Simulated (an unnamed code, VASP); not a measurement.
# One calculation of AlSi62, two programs

```
CELL_PARAMETERS angstrom
10.86000 0.00000 0.00000
0.00000 10.86000 0.00000
0.00000 0.00000 10.86000
ATOMIC_POSITIONS crystal
Si 0.49901 0.99892 0.99962
Si 0.62387 0.12375 0.12442
Si 0.74874 0.25009 0.99936
Si 0.87264 0.37398 0.12455
Si 0.74879 0.99876 0.25077
Si 0.87268 0.12394 0.37466
Si 0.23592 0.23580 0.99726
Si 0.36568 0.36562 0.12022
Si 0.49745 0.49730 0.99995
Si 0.62542 0.62524 0.12392
Si 0.75717 0.75711 0.00372
Si 0.88693 0.88684 0.12680
Si 0.23581 0.99647 0.23628
Si 0.36551 0.11957 0.36604
Si 0.49503 0.24684 0.24745
Si 0.62060 0.37223 0.37293
Si 0.74772 0.49903 0.25108
Si 0.87234 0.62362 0.37576
Si 0.49735 0.99946 0.49779
Si 0.62537 0.12323 0.62590
Si 0.74772 0.25042 0.49973
Si 0.87240 0.37511 0.62426
Si 0.75718 0.00309 0.75772
Si 0.88698 0.12611 0.88756
Si 0.99901 0.49889 0.99958
Si 0.12383 0.62377 0.12437
Si 0.25025 0.74860 0.99935
Si 0.37415 0.87247 0.12457
Si 0.99669 0.23566 0.23626
Si 0.11962 0.36550 0.36611
Si 0.24689 0.49495 0.24744
Si 0.37231 0.62049 0.37295
Si 0.49918 0.74752 0.25108
Si 0.62372 0.87224 0.37572
Si 0.99907 0.99894 0.49952
Si 0.12383 0.12371 0.62447
Si 0.24681 0.24675 0.49555
Si 0.37227 0.37219 0.62111
Si 0.49882 0.49872 0.49940
Si 0.62410 0.62400 0.62468
Si 0.75054 0.75046 0.50281
Si 0.87597 0.87590 0.62835
Si 0.25025 0.99873 0.74932
Si 0.37410 0.12389 0.87326
Si 0.49913 0.25040 0.74820
Si 0.62372 0.37504 0.87286
Si 0.75057 0.50214 0.75108
Si 0.87594 0.62774 0.87651
Si 0.99884 0.74867 0.25075
Si 0.12403 0.87252 0.37467
Si 0.99955 0.49733 0.49792
Si 0.12332 0.62531 0.62604
Si 0.25051 0.74758 0.49978
Si 0.37523 0.87232 0.62421
Si 0.99882 0.25009 0.74933
Si 0.12397 0.37395 0.87326
Si 0.25050 0.49901 0.74825
Si 0.37521 0.62359 0.87286
Si 0.50224 0.75049 0.75106
Si 0.62781 0.87588 0.87650
Si 0.00317 0.75718 0.75780
Si 0.12631 0.88687 0.88756
Al 0.06100 0.06087 0.06157
```

Alike in both runs: functional PBE; k mesh 1 × 1 × 1; occupations gaussian, width 0.05 eV; collinear spin.

The unnamed code relaxed the structure, and its values are those at the end. VASP's run is a single point on that final structure, the one shown.

|  | VASP | unnamed code |
| --- | --- | --- |
| version | VASP 6.6.1 | unnamed code |
| potentials or method | VASP PAW PBE potentials, release 64 (Si, Al) | scalar-relativistic, plane waves, PAW |
| plane-wave cutoff (eV) | 520 | 420 |
| valence electrons in the cell | 251 | 251 |

|  | VASP | unnamed code | unnamed code less VASP |
| --- | --- | --- | --- |
| net moment per atom (μB) | 0.01 | 0.01 | 0.000 |

The k mesh is coarse, so the values compare programs but aren't converged.

Run times:

- unnamed code: 93 s of wall time on 4 threads of an Arm Neoverse V1, started by `dft run input.yaml --threads 4 --pin off --max-ram 10240MiB --backend cpu --events-out ev --progress --plain --runs-dir out`.

Each run was timed once on a shared host, so it is rough. The unnamed code's time covers its whole relaxation, of 8 steps. The unnamed code was a development build. These times show the scale of the cost.
